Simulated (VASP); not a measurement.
Write the native input for VASP 6.6.1 that does the following.

| Property | Result |
| --- | --- |
| Task | relaxation of cell and atoms |
| Functional | PBE |
| Potentials or basis | VASP PAW PBE potentials, release 64 (Ni, N) |
| Cutoff | 600 eV |
| k mesh | 10 × 10 × 10 |
| Occupations | gaussian, width 0.1 eV |
| Spin | no spin polarisation |
| Dipole correction | no |
| Further INCAR settings | ALGO = Normal; EDIFF = 1e-06; IBRION = 2; EDIFFG = -0.01; NSW = 100; ISIF = 3 |

The structure of Ni3N4 lies in POSCAR:

```
Ni3N4
1.0
    3.9569093862      0.0000000000      0.0000000000
    0.0000000000      3.9569093862      0.0000000000
    0.0000000000      0.0000000000      3.9569093862
Ni N
3 4
Direct
    0.5000000000      0.5000000000      0.0000000000
    0.0000000000      0.5000000000      0.5000000000
    0.5000000000      0.0000000000      0.5000000000
    0.5000000000      0.5000000000      0.5000000000
    0.5000000000      0.0000000000      0.0000000000
    0.0000000000      0.5000000000      0.0000000000
    0.0000000000      0.0000000000      0.5000000000
```

The cell was built from a structure type or drawn by symmetry, and may not be a known phase.

These files were run (other wordings do the same):

INCAR

```
SYSTEM = Ni3N4
PREC = Accurate ; ENCUT = 600
EDIFF = 1E-6 ; ISMEAR = 0
SIGMA = 0.1 ; LREAL = .FALSE.
LASPH = .TRUE. ; NELM = 100
ALGO = Normal ; ISIF = 3
LWAVE = .FALSE. ; LCHARG = .FALSE.
GGA = PE ; IBRION = 2
NSW = 100 ; EDIFFG = -0.01
```

KPOINTS

```
regular mesh
0
G
  10 10 10
  0 0 0
```

Potentials or basis: VASP PAW PBE potentials, release 64 (Ni, N).

Launch:

```bash
$ cat potpaw_PBE.64/Ni/POTCAR potpaw_PBE.64/N/POTCAR > POTCAR
$ mpirun -np 1 vasp_std > vasp.out
```

It gave:

```json
{"Relaxed volume": "8.87 Å³/atom", "Relaxed cell": "a = 3.959 Å, b = 3.959 Å, c = 3.959 Å, α = 90.00°, β = 90.00°, γ = 90.00°", "Space group after relaxing (to 0.1 Å)": "Pm-3m (No. 221)", "Energy gained by relaxing": "0.5 meV/atom", "Ionic steps": "4", "Pressure after relaxing": "-0.1 GPa", "Band gap on the k mesh": "zero (bands 25 and 26 overlap by 1.92 eV)"}
```

Caveat: the run has no spin polarisation.

Run time: 2.2 min on 1 thread of Intel(R) Xeon(R) Platinum 8559C (Emerald Rapids), on a shared host, peak memory 0.24 GiB.
